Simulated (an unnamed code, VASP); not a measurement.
# Two plane-wave programs on PbO

```xyz
2
Lattice="3.1794 0.0000 0.0000 0.0000 3.1794 0.0000 0.0000 0.0000 3.1794" Properties=species:S:1:pos:R:3 pbc="T T T"
Pb    0.0000    0.0000    0.0000
O     1.5897    1.5897    1.5897
```

Alike in both runs: task single point; functional HSE06; k mesh 4 × 4 × 4; occupations methfessel-paxton of order 1, width 0.05 eV; no spin polarisation.

|  | VASP | unnamed code |
| --- | --- | --- |
| version | VASP 6.6.1 | unnamed code |
| potentials or method | VASP PAW PBE potentials, release 64 (Pb_d, O) | plane waves |
| plane-wave cutoff (eV) | 520 | 420 |
| valence electrons in the cell | 20 | 20 |

```csv
,VASP,unnamed code,unnamed code less VASP
pressure (GPa),-1.2,-1.2,-0.01
```

With one functional, cell and mesh, what is left measures potentials, basis and numerics. The unnamed code's warnings: stress exchange threshold loose, stress scf threshold loose.

The k mesh is coarse, so the values compare programs but aren't converged. Spin-orbit coupling is off throughout.

Cost of the runs:

- unnamed code: 4.5 s of wall time on 4 threads of an Arm Neoverse V1, started by `dft run input.yaml --threads 4 --pin off --max-ram 3686MiB --backend cpu --events-out ev --progress --plain --runs-dir out`.

Each time is that of a single run on a host shared with other jobs, which can slow it. A time includes anything else that the run computed. The unnamed code was a development build.
